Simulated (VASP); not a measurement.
# Ga2SbAs (I-42d) in VASP: further runs

Runs on Ga2SbAs. Level: PBE. Tasks: single point.

All numbers are computed with VASP 6.6.1; they aren't measurements. Logs are shortened: lines on timing, memory, paths and dates and some standing lists are left out, and cuts for length are marked.

## (1) The cell of the first run

The structure is tetragonal, space group I-42d (No. 122). Conventional cell: a = 5.905 Å, b = 5.905 Å, c = 11.766 Å, α = 90.00°, β = 90.00°, γ = 90.00°. Within 3.3 Å of As (site symmetry -4) lie 4 Ga at 2.47 Å. Within 3.3 Å of Ga (site symmetry 2) lie 2 As at 2.47 Å and 2 Sb at 2.64 Å. Within 3.5 Å of Sb (site symmetry -4) lie 4 Ga at 2.64 Å.

## (2) Single point, PBE

The input, INCAR:

```
SYSTEM = Ga2SbAs
PREC = Accurate ; ENCUT = 520
EDIFF = 1E-6 ; ISMEAR = -1
SIGMA = 0.02 ; LREAL = .False.
LASPH = .True. ; NELM = 100
ALGO = Normal ; ISIF = 2
LWAVE = .False. ; LCHARG = .False.
GGA = PE ; NBANDS = 46
```

The input, KPOINTS:

```
regular mesh
0
Gamma
  6 6 6
  0 0 0
```

The input, POSCAR:

```
Ga2SbAs
1.0
   -2.9523697447      2.9523697447      5.8827502483
    2.9523697447     -2.9523697447      5.8827502483
    2.9523697447      2.9523697447     -5.8827502483
As Ga Sb
2 4 2
Direct
    0.0000000000      0.0000000000      0.0000000000
    0.2500000000      0.7500000000      0.5000000000
    0.6250000000      0.6496538607      0.5246538607
    0.8996538607      0.3750000000      0.0246538607
    0.1250000000      0.1003461393      0.4753461393
    0.3503461393      0.8750000000     -0.0246538607
    0.5000000000      0.5000000000      0.0000000000
    0.7500000000      0.2500000000      0.5000000000
```

Potentials or basis: VASP PAW PBE potentials, release 64 (As, Ga_d, Sb).

Launch:

```sh
$ cat potpaw_PBE.64/As/POTCAR potpaw_PBE.64/Ga_d/POTCAR potpaw_PBE.64/Sb/POTCAR > POTCAR
$ mpirun -np 1 vasp_std > vasp.out
```

OUTCAR:

```text
SYSTEM = Ga2SbAs
   PREC = Accurate
   ENCUT = 520
   EDIFF = 1E-6
   ISMEAR = -1
   LREAL = .False.
   LASPH = .True.
   NELM = 100
   ISIF = 2
   GGA = PE

 ion  position               nearest neighbor table
   1  0.000  0.000  0.000-   5 2.47   4 2.47   3 2.47   6 2.47
   2  0.250  0.750  0.500-   6 2.47   4 2.47   5 2.47   3 2.47
   3  0.625  0.650  0.525-   1 2.47   2 2.47   8 2.64   7 2.64
   4  0.900  0.375  0.025-   1 2.47   2 2.47   7 2.64   8 2.64
   5  0.125  0.100  0.475-   1 2.47   2 2.47   7 2.64   8 2.64
   6  0.350  0.875  0.975-   2 2.47   1 2.47   8 2.64   7 2.64
   7  0.500  0.500  0.000-   5 2.64   4 2.64   6 2.64   3 2.64
   8  0.750  0.250  0.500-   6 2.64   3 2.64   5 2.64   4 2.64

  LATTYP: Found a body centered tetragonal cell.
 ALAT       =     5.9047394894
 C/A-ratio  =     1.9925520030

  Lattice vectors:

 A1 = (  -2.9523697447,   2.9523697447,   5.8827502483)
 A2 = (   2.9523697447,  -2.9523697447,   5.8827502483)
 A3 = (   2.9523697447,   2.9523697447,  -5.8827502483)

Analysis of symmetry for initial positions (statically):
=====================================================================
 Subroutine PRICEL returns:
 Original cell was already a primitive cell.

 Routine SETGRP: Setting up the symmetry group for a
 body centered tetragonal supercell.

 Subroutine GETGRP returns: Found  8 space group operations
 (whereof  4 operations were pure point group operations)
 out of a pool of 16 trial point group operations.

The static configuration has the point symmetry S_4 .
 The point group associated with its full space group is D_2d.

Analysis of symmetry for dynamics (positions and initial velocities):
=====================================================================
 Subroutine PRICEL returns:
 Original cell was already a primitive cell.

 Routine SETGRP: Setting up the symmetry group for a
 body centered tetragonal supercell.

 Subroutine GETGRP returns: Found  8 space group operations
 (whereof  4 operations were pure point group operations)
 out of a pool of 16 trial point group operations.

The dynamic configuration has the point symmetry S_4 .
 The point group associated with its full space group is D_2d.

 Subroutine INISYM returns: Found  8 space group operations
 (whereof  4 operations are pure point group operations),
 and found     1 'primitive' translations

----------------------------------------------------------------------------------------

                                     Primitive cell

  volume of cell :     205.1077

  direct lattice vectors                    reciprocal lattice vectors
    -2.952369745  2.952369745  5.882750248     0.000000000  0.169355482  0.084994259
     2.952369745 -2.952369745  5.882750248     0.169355482  0.000000000  0.084994259
     2.952369745  2.952369745 -5.882750248     0.169355482  0.169355482  0.000000000

  length of vectors
     7.213856438  7.213856438  7.213856438     0.189486947  0.189486947  0.239504819

  position of ions in fractional coordinates (direct lattice)
     0.000000000  0.000000000  0.000000000
     0.250000000  0.750000000  0.500000000
     0.625000000  0.649653861  0.524653861
     0.899653861  0.375000000  0.024653861
     0.125000000  0.100346139  0.475346139
     0.350346139  0.875000000  0.975346139
     0.500000000  0.500000000  0.000000000
     0.750000000  0.250000000  0.500000000

  ion indices of the primitive-cell ions
   primitive index   ion index
                 1           1
                 2           2
                 3           3
                 4           4
                 5           5
                 6           6
                 7           7
                 8           8

----------------------------------------------------------------------------------------

 KPOINTS: regular mesh

Automatic generation of k-mesh.
 Grid dimensions read from file:
 generate k-points for:    6    6    6

 Generating k-lattice:

  Cartesian coordinates                     Fractional coordinates (reciprocal lattice)
     0.000000000  0.028225914  0.014165710     0.166666667  0.000000000  0.000000000
     0.028225914  0.000000000  0.014165710     0.000000000  0.166666667  0.000000000
     0.028225914  0.028225914  0.000000000     0.000000000  0.000000000  0.166666667

  Length of vectors
     0.031581158  0.031581158  0.039917470

  Shift w.r.t. Gamma in fractional coordinates (k-lattice)
     0.000000000  0.000000000  0.000000000

 Subroutine IBZKPT returns following result:
 ===========================================

 Found     30 irreducible k-points:

 Following reciprocal coordinates:
            Coordinates               Weight
  0.000000  0.000000  0.000000      1.000000
  0.166667  0.000000 -0.000000      8.000000
  0.333333  0.000000 -0.000000      8.000000
  0.500000  0.000000 -0.000000      4.000000
  0.166667  0.166667 -0.000000      8.000000
  0.333333  0.166667 -0.000000     16.000000
[... 16 lines left out ...]
 -0.333333 -0.333333  0.166667      8.000000
 -0.166667 -0.333333  0.166667      8.000000
 [... further k-points ...]
   k-points           NKPTS =     30   k-points in BZ     NKDIM =     30   number of bands    NBANDS=     46
   number of dos      NEDOS =    301   number of ions     NIONS =      8
   total plane-waves  NPLWV = 157464
   dimension x,y,z NGX =    54 NGY =   54 NGZ =   54
   dimension x,y,z NGXF=   108 NGYF=  108 NGZF=  108
   ions per type =               2   4   2
   NGX,Y,Z   is equivalent  to a cutoff of  12.44, 12.44, 12.44 a.u.
   NGXF,Y,Z  is equivalent  to a cutoff of  24.89, 24.89, 24.89 a.u.
 SYSTEM =  Ga2SbAs
   PREC   = accura    normal or accurate (medium, high low for compatibility)
   ISTART =      0    job   : 0-new  1-cont  2-samecut
   ICHARG =      2    charge: 1-file 2-atom 10-const
   ISPIN  =      1    spin polarized calculation?
   LNONCOLLINEAR =      F non collinear calculations
   LSORBIT =      F    spin-orbit coupling
   LASPH  =      T    aspherical Exc in radial PAW
   ENCUT  =  520.0 eV  38.22 Ry    6.18 a.u.  13.41 13.41 13.41*2*pi/ulx,y,z
   NELM   =    100;   NELMIN=  2; NELMDL= -5     # of ELM steps
   EDIFF  = 0.1E-05   stopping-criterion for ELM
   LREAL  =      F    real-space projection
   EDIFFG = 0.1E-04   stopping-criterion for IOM
   NSW    =      0    number of steps for IOM
   IBRION =     -1    ionic relax: 0-MD 1-quasi-New 2-CG
   NFREE  =      0    steps in history (QN), initial steepest desc. (CG)
   ISIF   =      2    stress and relaxation
   ISYM   =      2    0-nonsym 1-usesym 2-fastsym
   POTIM  = 0.5000    time-step for ionic-motion
   TEBEG  =    0.0;   TEEND  =   0.0 temperature during run
   PSTRESS=    0.0 pullay stress
   NELECT =      72.0000    total number of electrons
   NUPDOWN=      -1.0000    fix difference up-down
   EMIN   =  10.00;   EMAX   =-10.00  energy-range for DOS
   EFERMI =   0.00;   METHOD = LEGACY
   ISMEAR =    -1;   SIGMA  =   0.02  broadening in eV -4-tet -1-fermi 0-gaus
   EFERMI_NEDOS =   21; number of points for ismear=-14 and -15
   IALGO  =     38    algorithm
   IMIX   =      4    mixing-type and parameters
     AMIX     =   0.40;   BMIX     =  1.00
     AMIX_MAG =   1.60;   BMIX_MAG =  1.00
  volume/ion in A,a.u.               =      25.64       173.02
  Fermi-wavevector in a.u.,A,eV,Ry     =   1.154849  2.182347 18.145752  1.333675
  Thomas-Fermi vector in A             =   2.291482
   LORBIT       =      0    0 simple, 1 ext, 2 COOP (PROOUT), +10 PAW based schemes
   GGA     = PE    functional components
   LHFCALC =     F    Hartree Fock is set to
   AEXX    =    0.0000 exact exchange contribution
   IVDW    =     0    specifies the selected vdW correction
   LEPSILON=     F    determine dielectric tensor
   LRPA    =     F    only Hartree local field effects (RPA)
 non-spin polarized calculation
  energy-cutoff  :      520.00
  volume of cell :      205.11
 maximum number of plane-waves:      5545
 NGX is ok and might be reduce to    54
   NGX = 27   NGY = 27   NGZ = 27

 number of electron      71.9999998 magnetization

 Free energy of the ion-electron system (eV)
  ---------------------------------------------------
  ext. energy  EPLUGINS =         0.00000000
  ---------------------------------------------------
  free energy    TOTEN  =       -31.11484165 eV

  energy without entropy =      -31.11479777  energy(sigma->0) =      -31.11481971

 E-fermi :   4.5261     XC(G=0):  -9.3191

 val. band max:        4.4464345190   @ k =   0.0000   0.0000   0.0000
 cond. band min:       4.6008750675   @ k =   0.0000   0.0000   0.0000
 fundamental gap:      0.1544405485
 Fermi energy:         4.5261251368

 k-point     1 :       0.0000    0.0000    0.0000
  band No.  band energies     occupation
      1     -10.5861      2.00000
      2     -10.5675      2.00000
      3     -10.5360      2.00000
      4     -10.4942      2.00000
      5     -10.4936      2.00000
      6     -10.4936      2.00000
[... 38 lines left out ...]
     45       8.8853      0.00000
     46       9.0360      0.00000

 k-point     2 :       0.1667    0.0000   -0.0000
  band No.  band energies     occupation
      1     -10.5843      2.00000
      2     -10.5672      2.00000
      3     -10.5337      2.00000
      4     -10.4981      2.00000
      5     -10.4923      2.00000
      6     -10.4908      2.00000
[... 38 lines left out ...]
     45       8.4609      0.00000
     46       9.1363      0.00000

 k-point     3 :       0.3333    0.0000   -0.0000
  band No.  band energies     occupation
      1     -10.5803      2.00000
      2     -10.5663      2.00000
      3     -10.5275      2.00000
      4     -10.5078      2.00000
      5     -10.4875      2.00000
      6     -10.4844      2.00000
[... 38 lines left out ...]
     45       9.1385      0.00000
     46       9.3267      0.00000

 k-point     4 :       0.5000    0.0000   -0.0000
  band No.  band energies     occupation
      1     -10.5779      2.00000
      2     -10.5659      2.00000
      3     -10.5224      2.00000
      4     -10.5141      2.00000
      5     -10.4835      2.00000
      6     -10.4797      2.00000
[... 920 lines left out ...]
     45       8.7178      0.00000
     46       9.0164      0.00000

 k-point    23 :      -0.3333   -0.3333    0.1667
  band No.  band energies     occupation
      1     -10.5804      2.00000
      2     -10.5731      2.00000
      3     -10.5287      2.00000
      4     -10.5104      2.00000
      5     -10.4862      2.00000
      6     -10.4845      2.00000
[... 38 lines left out ...]
     45       8.9612      0.00000
     46       9.5157      0.00000

 k-point    24 :      -0.1667   -0.3333    0.1667
  band No.  band energies     occupation
      1     -10.5829      2.00000
      2     -10.5717      2.00000
      3     -10.5328      2.00000
      4     -10.5043      2.00000
      5     -10.4896      2.00000
      6     -10.4874      2.00000
[... 38 lines left out ...]
     45       8.3503      0.00000
     46       9.0161      0.00000

 [... further k-points ...]

------------------------ aborting loop because EDIFF is reached ----------------------------------------

  FORCE on cell =-STRESS in cart. coord.  units (eV):
  Direction    XX          YY          ZZ          XY          YZ          ZX
  --------------------------------------------------------------------------------------
  -------------------------------------------------------------------------------------
  Total        3.0855571      3.0855571      3.0627097      0.0000000      0.0000000      0.0000000
  in kB       24.1025103     24.1025103     23.9240401      0.0000000      0.0000000      0.0000000
  external PRESSURE =      24.0430203 kB  Pullay stress =       0.0000000 kB

 VOLUME and BASIS-vectors are now :
 -----------------------------------------------------------------------------
  energy-cutoff  :      520.00
  volume of cell :      205.11
      direct lattice vectors                 reciprocal lattice vectors
    -2.952369745  2.952369745  5.882750248     0.000000000  0.169355482  0.084994259
     2.952369745 -2.952369745  5.882750248     0.169355482  0.000000000  0.084994259
     2.952369745  2.952369745 -5.882750248     0.169355482  0.169355482  0.000000000

 POSITION                                       TOTAL-FORCE (eV/Angst)
 -----------------------------------------------------------------------------------
      0.00000      0.00000      0.00000         0.000000     -0.000000      0.000000
      2.95237      0.00000      2.94138         0.000000     -0.000000     -0.000000
      1.62176      1.47618      4.41206        -0.006350     -0.000000      0.000000
     -1.47618      1.62176      7.35344         0.000000     -0.006350      0.000000
      1.33061      1.47618     -1.47069         0.006350     -0.000000     -0.000000
      4.42855      1.33061      1.47069         0.000000      0.006350     -0.000000
      0.00000      0.00000      5.88275         0.000000     -0.000000      0.000000
      0.00000      2.95237      2.94138         0.000000     -0.000000     -0.000000
 -----------------------------------------------------------------------------------
    total drift:                                0.000012      0.000012      0.000001

  FREE ENERGIE OF THE ION-ELECTRON SYSTEM (eV)
  ---------------------------------------------------
  free  energy   TOTEN  =       -31.1148416515 eV

  energy  without entropy=      -31.1147977708  energy(sigma->0) =      -31.11481971
```

Run time: 3.5 min. Hardware: 1 thread of Intel Xeon 6975P-C (Granite Rapids), shared host; peak memory 0.54 GiB.

Results:

```
Free energy            : -31.1148 eV
Pressure               : 2.4 GPa
Largest force          : 0.006 eV/Å
Band gap on the k mesh : 0.15 eV, direct
```

Forces on the atoms (eV/Å):
```
As   0.000  0.000  0.000
As   0.000  0.000  0.000
Ga  -0.006  0.000  0.000
Ga   0.000 -0.006  0.000
Ga   0.006  0.000  0.000
Ga   0.000  0.006  0.000
Sb   0.000  0.000  0.000
Sb   0.000  0.000  0.000
```

Caveat: spin-orbit coupling is left out, which moves the levels of the heavy elements.

## (3) Single point, PBE

This run uses another cell than the first one, of 26.70 Å³/atom, 1.041 times its volume.

The input, INCAR:

```
PREC = Accurate ; ENCUT = 520
EDIFF = 1E-6 ; ISMEAR = -1
SIGMA = 0.02 ; LREAL = False
LASPH = True ; NELM = 80
ALGO = Normal ; ISIF = 2
LWAVE = False ; LCHARG = False
GGA = PE ; NBANDS = 46
```

The input, KPOINTS:

```
Automatic mesh
0
Gamma
  6 6 6
```

The input, POSCAR:

```
Ga2SbAs
1.0
   -2.9927672934      2.9927672934      5.9619409238
    2.9927672934     -2.9927672934      5.9619409238
    2.9927672934      2.9927672934     -5.9619409238
As Ga Sb
2 4 2
Direct
    0.0000000000      0.0000000000      0.0000000000
    0.2500000000      0.7500000000      0.5000000000
    0.6250000000      0.6491771968      0.5241771968
    0.8991771968      0.3750000000      0.0241771968
    0.1250000000      0.1008228032      0.4758228032
    0.3508228032      0.8750000000     -0.0241771968
    0.5000000000      0.5000000000      0.0000000000
    0.7500000000      0.2500000000      0.5000000000
```

Potentials or basis: VASP PAW PBE potentials, release 64 (As, Ga_d, Sb).

Launch:

```sh
$ cat potpaw_PBE.64/As/POTCAR potpaw_PBE.64/Ga_d/POTCAR potpaw_PBE.64/Sb/POTCAR > POTCAR
$ mpirun -np 1 vasp_std > vasp.out
```

Wall time 3.6 min (1 thread of Intel Xeon 6975P-C (Granite Rapids), shared host); peak memory 0.56 GiB.

It converged, with:

```
Free energy            : -31.1796 eV
Pressure               : 0.1 GPa
Band gap on the k mesh : 0.04 eV, direct
```

Levels at points of the mesh, in eV from the valence-band top:
```csv
k point,band 34,band 35,band 36,band 37,band 38,band 39
"(0.00, 0.00, 0.00)",-0.09,0.00,0.00,0.04,1.26,1.42
"(0.50, 0.00, 0.00)",-1.90,-1.40,-0.93,2.48,2.50,2.69
"(0.50, 0.50, 0.00)",-1.05,-0.85,-0.85,0.56,0.56,2.26
"(0.50, 0.50, 0.50)",-1.57,-1.43,-1.43,1.31,1.31,1.39
```

Caveat: spin-orbit coupling is left out, which moves the levels of the heavy elements.
